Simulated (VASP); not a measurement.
Input of a VASP 6.6.1 run:

The input INCAR:

```
SYSTEM = Al15ZnN16
  PREC = Accurate
  ENCUT = 520
  EDIFF = 1E-6
  ISMEAR = -1
  SIGMA = 0.01
  LREAL = Auto
  LASPH = .TRUE.
  NELM = 120
  ALGO = Normal
  ISIF = 2
  LWAVE = .FALSE.
  LCHARG = .FALSE.
  GGA = CA
  NELECT = 138.0
  NBANDS = 90
  GGA_COMPAT = .FALSE.
```

The input KPOINTS:

```
Automatic mesh
0
Gamma
  1 1 1
  0.25 0.25 0.25
```

Contents of POSCAR:

```
Al15ZnN16
1.0
    6.2604124029      0.0000000578      0.0000000000
   -3.1302062515      5.4216761502      0.0000000000
    0.0000000000      0.0000000000     10.0361163407
Al Zn N
15 1 16
Direct
    0.3357057742      0.1686860797      0.2520129684
    0.3351939372      0.1692912196      0.7502545375
    0.1686004583      0.3357814069      0.9984100891
    0.3361748168      0.6689005999      0.2519268475
    0.1725682690      0.8384506182      0.4986024147
    0.3350651666      0.6680448888      0.7504503227
    0.1685114777      0.8357337351      1.0007069985
    0.8353564103      0.1681292919      0.2517949583
    0.6661045792      0.3319350674      0.4986172556
    0.8365020303      0.1694087805      0.7505452911
    0.6685028119      0.3357739166      1.0006801042
    0.8359207007      0.6684650628      0.2513759075
    0.6677463082      0.8370311804      0.4989612861
    0.8356544758      0.6688665203      0.7486270576
    0.6685826901      0.8356564162      1.0005263823
    0.1664005185      0.3379927454      0.5017114351
    0.3404163929      0.1642118457      0.4371013792
    0.1700818487      0.3341441667      0.1882423041
    0.3352788373      0.1690905731      0.9410965923
    0.1699165658      0.3345127708      0.7045173785
    0.3438570135      0.6868680222      0.4369997157
    0.1688258428      0.8333743569      0.1887562271
    0.3352732089      0.6726306218      0.9412969812
    0.1702606939      0.8345799559      0.6904622778
    0.8179951747      0.1609611687      0.4369245076
    0.6708327316      0.3354184023      0.1887215742
    0.8316984409      0.1690392731      0.9412954399
    0.6697700760      0.3339707143      0.6904500932
    0.8347305030      0.6698365389      0.4404930027
    0.6709614745      0.8332155592      0.1885586276
    0.8341756451      0.6701104586      0.9391161525
    0.6698775509      0.8344677536      0.6911227645
```

Potentials or basis: VASP PAW LDA potentials, release 64 (Al, Zn, N).

Command:

```console
$ cat potpaw_LDA.64/Al/POTCAR potpaw_LDA.64/Zn/POTCAR potpaw_LDA.64/N/POTCAR > POTCAR
$ mpirun -np 1 vasp_std > vasp.out
```

Estimate the largest force.

0.273 eV/Å.

Forces in eV/Å, atoms in the order of the input:
```
Al   0.092 -0.057  0.011
Al   0.110 -0.068  0.006
Al  -0.110  0.061  0.021
Al   0.094 -0.058  0.017
Al  -0.099  0.075 -0.005
Al   0.108 -0.095  0.006
Al  -0.106  0.077  0.009
Al   0.101 -0.052  0.027
Al  -0.114  0.051 -0.006
Al   0.127 -0.055 -0.005
Al  -0.112  0.056  0.010
Al   0.094 -0.060  0.005
Al  -0.102  0.055  0.034
Al   0.120 -0.084  0.019
Al  -0.105  0.064  0.012
Zn   0.053 -0.017 -0.039
N    0.082 -0.052  0.094
N   -0.164  0.100 -0.008
N    0.175 -0.108  0.008
N   -0.208  0.123 -0.128
N    0.033 -0.251  0.016
N   -0.158  0.099 -0.004
N    0.173 -0.105 -0.031
N   -0.158  0.100  0.019
N    0.219  0.079  0.015
N   -0.160  0.097 -0.003
N    0.177 -0.097 -0.022
N   -0.161  0.106  0.025
N    0.153 -0.090 -0.018
N   -0.155  0.094 -0.011
N    0.165 -0.094 -0.010
N   -0.165  0.106 -0.062
```

Caveat: the k points lie up to 0.58 Å⁻¹ apart; the cell carries a net charge on a neutralising background, which shifts energy and pressure.

Cost: the LDA single point behind this (32 atoms in its input) needed 7.3 min of wall time on one MPI rank of Intel Xeon (Emerald Rapids). The host was shared with other jobs, which can slow a run.
